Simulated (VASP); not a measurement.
Set up this calculation in VASP 6.6.1, as the native input.

| Property | Result |
| --- | --- |
| Task | single point |
| Functional | r2SCAN0 |
| Potentials or basis | VASP PAW PBE potentials, release 64 (Na_pv, F) |
| Cutoff | 520 eV |
| k mesh | 6 × 6 × 6 |
| Occupations | gaussian, width 0.01 eV |
| Spin | no spin polarisation |
| Dipole correction | no |
| Grid for exact exchange (PRECFOCK) | Normal |
| Further INCAR settings | ALGO = Normal; EDIFF = 1e-06; NBANDS = 14 |
| Share of exact exchange | 0.25 |

Crystal: NaF.

```
Na F
1.0
     0.00000    2.29724    2.29724
     2.29724    0.00000    2.29724
     2.29724    2.29724    0.00000
Na F
1 1
Direct
  0.00000 0.00000 0.00000
  0.50000 0.50000 0.50000
```

One way to write it, as run:

POSCAR

```
NaF
1.0
    0.0000000000      2.2972417895      2.2972417895
    2.2972417895      0.0000000000      2.2972417895
    2.2972417895      2.2972417895      0.0000000000
Na F
1 1
Direct
    0.0000000000      0.0000000000      0.0000000000
    0.5000000000      0.5000000000      0.5000000000
```

INCAR.step1

```
PREC = Accurate
ENCUT = 520
EDIFF = 1E-5
ISMEAR = 0
SIGMA = 0.01
LREAL = False
LASPH = True
NELM = 60
ALGO = Normal
ISIF = 2
LWAVE = True
NBANDS = 14
GGA = PE
```

INCAR.step2

```
PREC = Accurate
ENCUT = 520
EDIFF = 1E-6
ISMEAR = 0
SIGMA = 0.01
LREAL = False
LASPH = True
NELM = 60
ALGO = Normal
ISIF = 2
LWAVE = False
LCHARG = True
METAGGA = R2SCAN
LHFCALC = True
AEXX = 0.25
LMIXTAU = True
PRECFOCK = Normal
LELF = True
LVHAR = True
NBANDS = 14
ISTART = 1
```

KPOINTS

```
regular mesh
0
Gamma
  6 6 6
```

Potentials or basis: VASP PAW PBE potentials, release 64 (Na_pv, F).

The run is started by

```console
$ cat potpaw_PBE.64/Na_pv/POTCAR potpaw_PBE.64/F/POTCAR > POTCAR
$ cp INCAR.step1 INCAR
$ mpirun -np 1 vasp_std > vasp.out
$ cp INCAR.step2 INCAR
$ mpirun -np 1 vasp_std > vasp.out
```

It gave:

* Pressure: -1.4 GPa
* Band gap on the k mesh: 9.94 eV

Caveat: the PAW data sets were made with another functional, which shifts forces and pressure a little.

Run time: 11 min on 1 thread of Intel(R) Xeon(R) 6975P-C (Granite Rapids) (shared host), peak memory 0.15 GiB.
